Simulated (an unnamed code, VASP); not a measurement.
**Two plane-wave programs on AlP**

INCAR

```
SYSTEM = AlP
  ALGO = Normal
  EDIFF = 1E-6
  ENCUT = 500
  GGA = PE
  GGA_COMPAT = .FALSE.
  ISIF = 2
  ISMEAR = 0
  LASPH = .TRUE.
  LCHARG = .FALSE.
  LREAL = .FALSE.
  LWAVE = .FALSE.
  NBANDS = 16
  NELM = 120
  PREC = Accurate
  SIGMA = 0.1
```

Contents of KPOINTS:

```
k-points
0
G
  6 4 6
  0 0 0
```

Contents of POSCAR:

```
AlP
1.0
    3.8811088521      0.0000000000      0.0000000000
    0.0000000000      5.4887167757      0.0000000000
    0.0000000000      0.0000000000      3.9101386072
Al P
2 2
Direct
    0.0000000000      0.0000000000      0.0000000000
    0.5000000000      0.5000000000      0.5000000000
    0.0000000000      0.2500000000      0.5000000000
    0.5000000000      0.7500000000      0.0000000000
```

Input for the unnamed code:

```yaml
crystal:
  lattice:
    - [3.8811088521, 0.0, 0.0]
    - [0.0, 5.4887167757, 0.0]
    - [0.0, 0.0, 3.9101386072]
  atoms:
    - { symbol: Al, position: [0.0, 0.0, 0.0] }
    - { symbol: Al, position: [0.5, 0.5, 0.5] }
    - { symbol: P, position: [0.0, 0.25, 0.5] }
    - { symbol: P, position: [0.5, 0.75, 0.0] }
basis:
  ecutwfc: 420
kpoints:
  mp_grid: { grid: [6, 4, 6] }
hamiltonian:
  xc: pbe
  pseudopotentials: { kind: paw }
scf:
  occupations: { method: gaussian, width: 0.1 }
output:
  forces: true
  stress: true
  eigenvalues: true
```

Alike in both runs: task single point; functional PBE; k mesh 6 × 4 × 6; occupations gaussian, width 0.1 eV; no spin polarisation.

|  | VASP | unnamed code |
| --- | --- | --- |
| version | VASP 6.6.1 | unnamed code |
| potentials or method | VASP PAW PBE potentials, release 64 (Al, P), cutoff 500 eV | scalar-relativistic, plane waves, PAW |
| valence electrons in the cell | 16 | 16 |

|  | VASP | unnamed code | unnamed code less VASP |
| --- | --- | --- | --- |
| gap on the k mesh at the Fermi level (eV) | 1.60 | 1.60 | +0.002 |
| least direct gap on the mesh (eV) | 1.60 | 1.60 | +0.002 |
| pressure (GPa) | 0.2 | 0.3 | +0.09 |
| traceless stress, the component that is largest in VASP (GPa) | -0.68 | -0.68 | +0.001 |
| rms of the force components (eV/Å) | 0.033 | 0.033 | +0.0002 |

Atom by atom the forces differ by 0.000 eV/Å (rms over components). The functional is the same, so the differences come from potentials, cutoffs and numerics.

How long it took:

|  | unnamed code | VASP |
| --- | --- | --- |
| wall time | 2.1 s | not given |
| run on | 4 threads | 1 core |
| processor | Intel Xeon at 2.7 GHz | Intel Xeon 8259CL |
| launch command | `dft run input.yaml --threads 4 --pin off --max-ram 10240MiB --backend cpu --events-out ev --progress --plain --runs-dir out` | `mpirun -np 1 vasp_std > vasp.out` |

Each time is that of a single run on a host shared with other jobs, which can slow it. A time includes anything else that the run computed. The unnamed code was a development build. These times show the scale of the cost.
